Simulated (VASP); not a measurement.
# AsPb (F-43m) in VASP: single point with PBE+D3(BJ)

Aim: the single point of AsPb with PBE+D3(BJ).

Program: VASP 6.6.1. These are calculated values, not measurements. Logs are shortened: lines on timing, memory, paths and dates and some standing lists are left out, and cuts for length are marked.

**1. The cell of the first run**

Symmetry: F-43m, No. 216, cubic system. The conventional cell has a = 6.653 Å, b = 6.653 Å, c = 6.653 Å, α = 90.00°, β = 90.00°, γ = 90.00°. As (site symmetry -43m) has 4 Pb at 2.88 Å within 3.8 Å. Pb (site symmetry -43m) has 4 As at 2.88 Å within 3.8 Å.

**2. Single point, PBE+D3(BJ)**

INCAR

```
SYSTEM = AsPb
ALGO = Normal
EDIFF = 1E-6
ENCUT = 500
GGA = PE
GGA_COMPAT = .False.
ISIF = 2
ISMEAR = 0
IVDW = 12
LASPH = .True.
LCHARG = .False.
LREAL = .False.
LWAVE = .False.
NBANDS = 16
NELM = 120
PREC = Accurate
SIGMA = 0.1
```

KPOINTS

```
k-points
0
Gamma
  14 14 14
  0 0 0
```

POSCAR

```
AsPb
1.0
    0.0000000000      3.3262650654      3.3262650654
    3.3262650654      0.0000000000      3.3262650654
    3.3262650654      3.3262650654      0.0000000000
As Pb
1 1
Direct
    0.7500000000      0.7500000000      0.7500000000
    0.0000000000      0.0000000000      0.0000000000
```

Potentials or basis: VASP PAW PBE potentials, release 64 (As, Pb_d).

Launch:

```bash
$ cat potpaw_PBE.64/As/POTCAR potpaw_PBE.64/Pb_d/POTCAR > POTCAR
$ mpirun -np 1 vasp_std > vasp.out
```

OUTCAR:

```text
SYSTEM = AsPb
   EDIFF = 1E-6
   ENCUT = 500
   GGA = PE
   ISIF = 2
   ISMEAR = 0
   IVDW = 12
   LASPH = .True.
   LREAL = .False.
   NELM = 120
   PREC = Accurate
 IVDW          = 12

 ion  position               nearest neighbor table
   1  0.750  0.750  0.750-   2 2.88   2 2.88   2 2.88   2 2.88
   2  0.000  0.000  0.000-   1 2.88   1 2.88   1 2.88   1 2.88

  LATTYP: Found a face centered cubic cell.
 ALAT       =     6.6525301308

  Lattice vectors:

 A1 = (   0.0000000000,   3.3262650654,   3.3262650654)
 A2 = (   3.3262650654,   0.0000000000,   3.3262650654)
 A3 = (   3.3262650654,   3.3262650654,   0.0000000000)

Analysis of symmetry for initial positions (statically):
=====================================================================
 Subroutine PRICEL returns:
 Original cell was already a primitive cell.

 Routine SETGRP: Setting up the symmetry group for a
 face centered cubic supercell.

 Subroutine GETGRP returns: Found 24 space group operations
 (whereof 24 operations were pure point group operations)
 out of a pool of 48 trial point group operations.

The static configuration has the point symmetry T_d .

Analysis of symmetry for dynamics (positions and initial velocities):
=====================================================================
 Subroutine PRICEL returns:
 Original cell was already a primitive cell.

 Routine SETGRP: Setting up the symmetry group for a
 face centered cubic supercell.

 Subroutine GETGRP returns: Found 24 space group operations
 (whereof 24 operations were pure point group operations)
 out of a pool of 48 trial point group operations.

The dynamic configuration has the point symmetry T_d .

 Subroutine INISYM returns: Found 24 space group operations
 (whereof 24 operations are pure point group operations),
 and found     1 'primitive' translations

----------------------------------------------------------------------------------------

                                     Primitive cell

  volume of cell :      73.6039

  direct lattice vectors                    reciprocal lattice vectors
     0.000000000  3.326265065  3.326265065    -0.150318748  0.150318748  0.150318748
     3.326265065  0.000000000  3.326265065     0.150318748 -0.150318748  0.150318748
     3.326265065  3.326265065  0.000000000     0.150318748  0.150318748 -0.150318748

  length of vectors
     4.704049168  4.704049168  4.704049168     0.260359709  0.260359709  0.260359709

  position of ions in fractional coordinates (direct lattice)
     0.750000000  0.750000000  0.750000000
     0.000000000  0.000000000  0.000000000

  ion indices of the primitive-cell ions
   primitive index   ion index
                 1           1
                 2           2

----------------------------------------------------------------------------------------

 KPOINTS: k-points

Automatic generation of k-mesh.
 Grid dimensions read from file:
 generate k-points for:   14   14   14

 Generating k-lattice:

  Cartesian coordinates                     Fractional coordinates (reciprocal lattice)
    -0.010737053  0.010737053  0.010737053     0.071428571  0.000000000  0.000000000
     0.010737053 -0.010737053  0.010737053     0.000000000  0.071428571  0.000000000
     0.010737053  0.010737053 -0.010737053     0.000000000  0.000000000  0.071428571

  Length of vectors
     0.018597122  0.018597122  0.018597122

  Shift w.r.t. Gamma in fractional coordinates (k-lattice)
     0.000000000  0.000000000  0.000000000

 Subroutine IBZKPT returns following result:
 ===========================================

 Found    104 irreducible k-points:

 Following reciprocal coordinates:
            Coordinates               Weight
  0.000000  0.000000  0.000000      1.000000
  0.071429  0.000000  0.000000      8.000000
  0.142857  0.000000  0.000000      8.000000
  0.214286  0.000000  0.000000      8.000000
  0.285714  0.000000  0.000000      8.000000
  0.357143  0.000000  0.000000      8.000000
[... 16 lines left out ...]
  0.214286  0.142857  0.000000     24.000000
  0.285714  0.142857  0.000000     24.000000
 [... further k-points ...]
   k-points           NKPTS =    104   k-points in BZ     NKDIM =    104   number of bands    NBANDS=     16
   number of dos      NEDOS =    301   number of ions     NIONS =      2
   total plane-waves  NPLWV =  46656
   dimension x,y,z NGX =    36 NGY =   36 NGZ =   36
   dimension x,y,z NGXF=    72 NGYF=   72 NGZF=   72
   ions per type =               1   1
   NGX,Y,Z   is equivalent  to a cutoff of  12.72, 12.72, 12.72 a.u.
   NGXF,Y,Z  is equivalent  to a cutoff of  25.45, 25.45, 25.45 a.u.
 SYSTEM =  AsPb
   PREC   = accura    normal or accurate (medium, high low for compatibility)
   ISTART =      0    job   : 0-new  1-cont  2-samecut
   ICHARG =      2    charge: 1-file 2-atom 10-const
   ISPIN  =      1    spin polarized calculation?
   LNONCOLLINEAR =      F non collinear calculations
   LSORBIT =      F    spin-orbit coupling
   LASPH  =      T    aspherical Exc in radial PAW
   ENCUT  =  500.0 eV  36.75 Ry    6.06 a.u.   8.58  8.58  8.58*2*pi/ulx,y,z
   NELM   =    120;   NELMIN=  2; NELMDL= -5     # of ELM steps
   EDIFF  = 0.1E-05   stopping-criterion for ELM
   LREAL  =      F    real-space projection
   EDIFFG = 0.1E-04   stopping-criterion for IOM
   NSW    =      0    number of steps for IOM
   IBRION =     -1    ionic relax: 0-MD 1-quasi-New 2-CG
   NFREE  =      0    steps in history (QN), initial steepest desc. (CG)
   ISIF   =      2    stress and relaxation
   ISYM   =      2    0-nonsym 1-usesym 2-fastsym
   POTIM  = 0.5000    time-step for ionic-motion
   TEBEG  =    0.0;   TEEND  =   0.0 temperature during run
   PSTRESS=    0.0 pullay stress
   NELECT =      19.0000    total number of electrons
   NUPDOWN=      -1.0000    fix difference up-down
   EMIN   =  10.00;   EMAX   =-10.00  energy-range for DOS
   EFERMI =   0.00;   METHOD = LEGACY
   ISMEAR =     0;   SIGMA  =   0.10  broadening in eV -4-tet -1-fermi 0-gaus
   EFERMI_NEDOS =   21; number of points for ismear=-14 and -15
   IALGO  =     38    algorithm
   IMIX   =      4    mixing-type and parameters
     AMIX     =   0.40;   BMIX     =  1.00
     AMIX_MAG =   1.60;   BMIX_MAG =  1.00
  volume/ion in A,a.u.               =      36.80       248.35
  Fermi-wavevector in a.u.,A,eV,Ry     =   1.042379  1.969812 14.783477  1.086555
  Thomas-Fermi vector in A             =   2.177042
   LORBIT       =      0    0 simple, 1 ext, 2 COOP (PROOUT), +10 PAW based schemes
   GGA     = PE    functional components
   LHFCALC =     F    Hartree Fock is set to
   AEXX    =    0.0000 exact exchange contribution
   IVDW    =    12    specifies the selected vdW correction
   LEPSILON=     F    determine dielectric tensor
   LRPA    =     F    only Hartree local field effects (RPA)
 non-spin polarized calculation
 Gauss-broadening in eV      SIGMA  =   0.10
  energy-cutoff  :      500.00
  volume of cell :       73.60
 maximum number of plane-waves:      1893
   NGX = 17   NGY = 17   NGZ = 17

 number of electron      18.9999998 magnetization

 Free energy of the ion-electron system (eV)
  ---------------------------------------------------
  ext. energy  EPLUGINS =         0.00000000
  ---------------------------------------------------
  free energy    TOTEN  =        -7.88534249 eV

  energy without entropy =       -7.87912416  energy(sigma->0) =       -7.88223332

 E-fermi :   3.3247     XC(G=0):  -8.1589

 val. band max:        3.3240286183   @ k =   0.4286   0.4286   0.0000
 cond. band min:       3.3252273285   @ k =  -0.2143   0.2857   0.0714
 fundamental gap:      0.0011987102
 Fermi energy:         3.3246717699

 k-point     1 :       0.0000    0.0000    0.0000
  band No.  band energies     occupation
      1     -13.7045      2.00000
      2     -13.7045      2.00000
      3     -13.7045      2.00000
      4     -13.6574      2.00000
      5     -13.6574      2.00000
      6      -8.7097      2.00000
[... 8 lines left out ...]
     15      11.3926      0.00000
     16      11.3926      0.00000

 k-point     2 :       0.0714    0.0000    0.0000
  band No.  band energies     occupation
      1     -13.7055      2.00000
      2     -13.7038      2.00000
      3     -13.7038      2.00000
      4     -13.6574      2.00000
      5     -13.6574      2.00000
      6      -8.6709      2.00000
[... 8 lines left out ...]
     15      11.0369      0.00000
     16      11.0369      0.00000

 k-point     3 :       0.1429    0.0000    0.0000
  band No.  band energies     occupation
      1     -13.7085      2.00000
      2     -13.7019      2.00000
      3     -13.7019      2.00000
      4     -13.6573      2.00000
      5     -13.6573      2.00000
      6      -8.5569      2.00000
[... 8 lines left out ...]
     15      10.6452      0.00000
     16      10.6452      0.00000

 k-point     4 :       0.2143    0.0000    0.0000
  band No.  band energies     occupation
      1     -13.7128      2.00000
      2     -13.6993      2.00000
      3     -13.6993      2.00000
      4     -13.6570      2.00000
      5     -13.6570      2.00000
      6      -8.3753      2.00000
[... 8 lines left out ...]
     15      10.4608      0.00000
     16      10.4608      0.00000
[... 324 lines left out ...]
 k-point    22 :       0.1429    0.1429    0.0000
  band No.  band energies     occupation
      1     -13.7129      2.00000
      2     -13.6993      2.00000
      3     -13.6993      2.00000
      4     -13.6591      2.00000
      5     -13.6558      2.00000
      6      -8.5044      2.00000
[... 8 lines left out ...]
     15       9.6178      0.00000
     16      11.5777      0.00000

 k-point    23 :       0.2143    0.1429    0.0000
  band No.  band energies     occupation
      1     -13.7170      2.00000
      2     -13.6969      2.00000
      3     -13.6966      2.00000
      4     -13.6597      2.00000
      5     -13.6550      2.00000
      6      -8.3679      2.00000
[... 8 lines left out ...]
     15       9.7566      0.00000
     16      11.4803      0.00000

 k-point    24 :       0.2857    0.1429    0.0000
  band No.  band energies     occupation
      1     -13.7209      2.00000
      2     -13.6948      2.00000
      3     -13.6938      2.00000
      4     -13.6599      2.00000
      5     -13.6542      2.00000
      6      -8.1693      2.00000
[... 8 lines left out ...]
     15      10.3560      0.00000
     16      11.4189      0.00000

 [... further k-points ...]

------------------------ aborting loop because EDIFF is reached ----------------------------------------

 Edisp (eV)   -0.56513

 E8    (eV) :    -0.2642

  FORCE on cell =-STRESS in cart. coord.  units (eV):
  Direction    XX          YY          ZZ          XY          YZ          ZX
  --------------------------------------------------------------------------------------
  -------------------------------------------------------------------------------------
  Total      -0.59168    -0.59168    -0.59168     0.00000     0.00000     0.00000
  in kB     -12.87955   -12.87955   -12.87955     0.00000     0.00000     0.00000
  external pressure =      -12.88 kB  Pullay stress =        0.00 kB

 VOLUME and BASIS-vectors are now :
 -----------------------------------------------------------------------------
  energy-cutoff  :      500.00
  volume of cell :       73.60
      direct lattice vectors                 reciprocal lattice vectors
     0.000000000  3.326265065  3.326265065    -0.150318748  0.150318748  0.150318748
     3.326265065  0.000000000  3.326265065     0.150318748 -0.150318748  0.150318748
     3.326265065  3.326265065  0.000000000     0.150318748  0.150318748 -0.150318748

 POSITION                                       TOTAL-FORCE (eV/Angst)
 -----------------------------------------------------------------------------------
      4.98940      4.98940      4.98940         0.000000      0.000000      0.000000
      0.00000      0.00000      0.00000        -0.000000     -0.000000     -0.000000
 -----------------------------------------------------------------------------------
    total drift:                               -0.000000     -0.000000     -0.000000

  FREE ENERGIE OF THE ION-ELECTRON SYSTEM (eV)
  ---------------------------------------------------
  free  energy   TOTEN  =        -8.4504720313 eV

  energy  without entropy=       -8.4442537001  energy(sigma->0) =       -8.44736287
```

Wall time 2.5 min (1 thread of Intel Xeon 8481C, shared host); peak memory 0.29 GiB.

What came out:

```yaml
Free_energy: -8.4505 eV
Pressure: -1.3 GPa
Band_gap_on_the_k_mesh: zero (an odd number of electrons rules out a gap without spin polarisation)
Dispersion_energy_per_atom: -0.283 eV
```

Caveat: three body term missing; spin-orbit coupling is left out, which moves the levels of the heavy elements; an odd number of electrons without spin polarisation forces a metal; a magnetic or distorted state may lie lower.
